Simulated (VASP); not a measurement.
## HfAu: single point with LDA

Crystal: HfAu.

```
Hf Au
1.0
     6.96772    0.00000    0.00000
     0.00000    3.48386    0.00000
     0.00000    0.00000    6.32052
Hf Au
4 4
Direct
  0.00121 0.50241 0.84892
  0.25060 0.99890 0.14621
  0.50119 0.50373 0.85375
  0.75243 0.99953 0.14945
  0.99925 0.50255 0.37375
  0.24771 0.99690 0.62737
  0.50076 0.49652 0.37166
  0.74758 0.99912 0.62857
```

```
Program             : VASP 6.6.1
Task                : single point
Functional          : LDA
Potentials or basis : VASP PAW LDA potentials, release 64 (Hf_pv, Au)
Cutoff              : 400 eV
k mesh              : 1 × 2 × 1
Occupations         : methfessel-paxton, width 0.2 eV
Spin                : no spin polarisation
```

```json
{"Pressure": "-3.9 GPa", "Largest force": "0.755 eV/Å", "Band gap on the k mesh": "zero (bands 42 and 43 overlap by 0.01 eV)"}
```

Forces in eV/Å, atoms in the order of the input:
```
Hf  -0.058 -0.073 -0.563
Hf  -0.017  0.057  0.753
Hf  -0.059 -0.093 -0.725
Hf  -0.005  0.041  0.599
Au   0.032 -0.079  0.197
Au   0.174  0.084 -0.246
Au  -0.093  0.011  0.245
Au   0.026  0.050 -0.258
```

Stress tensor (GPa, compression positive):
```
-2.02  0.01 -0.08
 0.01 -2.05 -0.32
-0.08 -0.32 -7.72
```

Levels at points of the mesh, in eV from the Fermi level:
```tsv
k point	band 38	band 39	band 40	band 41	band 42	band 43	band 44	band 45
(0.00, 0.00, 0.00)	-1.57	-1.57	-1.47	0.00	0.00	0.48	0.48	0.71
(0.00, 0.50, 0.00)	-2.03	-1.57	-1.56	-0.29	-0.29	0.00	0.01	0.70
```

It took 17 s on 1 thread of AMD EPYC 7R13 Processor (Zen 3) (shared host), peak memory 0.14 GiB.

Caveat: the k points lie up to 0.99 Å⁻¹ apart, too coarse for converged energies, forces and pressures; spin-orbit coupling is left out, which moves the levels of the heavy elements.
